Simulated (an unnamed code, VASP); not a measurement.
# NiGe2O3: VASP beside the unnamed code

The input INCAR:

```
ALGO = Normal
EDIFF = 1E-7
EDIFFG = -0.01
ENCUT = 600
GGA = PE
GGA_COMPAT = False
IBRION = 2
ISIF = 3
ISMEAR = 0
LASPH = True
LCHARG = False
LREAL = False
LWAVE = False
NELM = 120
NELMIN = 4
NSW = 100
PREC = Accurate
SIGMA = 0.1
```

File KPOINTS:

```
k-points
0
Gamma
  12 6 6
```

The input POSCAR:

```
NiGe2O3
1.0
    2.8299426506      0.0000000000      0.0000000000
    0.0000000000      3.5197083055      3.7836889053
    0.0000000000     -3.5197083055      3.7836889053
Ni Ge O
1 2 3
Direct
    0.5000000000      0.7901007690      0.7901007690
    0.0000000000      0.0263666240      0.0263666240
    0.5000000000      0.4581367424      0.4581367424
    0.5000000000      0.2090457643      0.2090457643
    0.0000000000      0.3333082491      0.6830428113
    0.0000000000      0.6830428113      0.3333082491
```

Input for the unnamed code:

```yaml
crystal:
  lattice:
    - [2.8299426506, 0.0, 0.0]
    - [0.0, 3.5197083055, 3.7836889053]
    - [0.0, -3.5197083055, 3.7836889053]
  atoms:
    - { symbol: Ni, position: [0.5, 0.790100769, 0.790100769] }
    - { symbol: Ge, position: [0.0, 0.026366624, 0.026366624] }
    - { symbol: Ge, position: [0.5, 0.4581367424, 0.4581367424] }
    - { symbol: O, position: [0.5, 0.2090457643, 0.2090457643] }
    - { symbol: O, position: [0.0, 0.3333082491, 0.6830428113] }
    - { symbol: O, position: [0.0, 0.6830428113, 0.3333082491] }
basis:
  ecutwfc: 420
kpoints:
  mp_grid: { grid: [12, 6, 6] }
hamiltonian:
  xc: pbe
scf:
  occupations: { method: gaussian, width: 0.1 }
output:
  forces: true
  stress: true
  eigenvalues: true
relax:
  adjacent_minimum: "off"
  f_tol: 0.01
  max_steps: 80
  cell: { stress_tol: 0.05 }
```

Alike in both runs: task relaxation of cell and atoms; functional PBE; k mesh 12 × 6 × 6; occupations gaussian, width 0.1 eV; no spin polarisation.

|  | VASP | unnamed code |
| --- | --- | --- |
| version | VASP 6.6.1 | unnamed code |
| potentials or method | VASP PAW PBE potentials, release 64 (Ni, Ge_d, O) | scalar-relativistic, plane waves, PAW |
| plane-wave cutoff (eV) | 600 | 420 |
| valence electrons in the cell | 56 | 64 |

The unnamed code gave:

- gap on the k mesh at the Fermi level, each at its own relaxed structure (eV): none
- relaxed volume (Å³/atom): 12.57
- relaxed length of the cell vector where the two differ most in proportion (Å): 5.174

Problem. What did VASP give for the same quantities?

Solution. gap on the k mesh at the Fermi level, each at its own relaxed structure (eV): none; relaxed volume (Å³/atom): 12.54; relaxed length of the cell vector where the two differ most in proportion (Å): 5.165.

A gap of «none» marks a metal or a gap that the smearing closes. VASP's potentials hold 56 valence electrons a cell and the unnamed code's 64, so a difference there can come from the potentials and not from the codes.

Cost of the runs:

|  | VASP | unnamed code |
| --- | --- | --- |
| wall time | not given | 114 s |
| run on | 1 core | 1 thread |
| processor | virtual AMD Turin | Intel Xeon 6975P-C (Granite Rapids) |
| launch command | `mpirun -np 1 vasp_std > vasp.out` | `dft run input.yaml --threads 1 --pin off --max-ram 2560MiB --backend cpu --events-out ev --progress --plain --runs-dir out` |

Each time is that of a single run on a host shared with other jobs, which can slow it. The unnamed code's time covers its whole relaxation, of 8 steps. The unnamed code was a development build. These times show the scale of the cost.
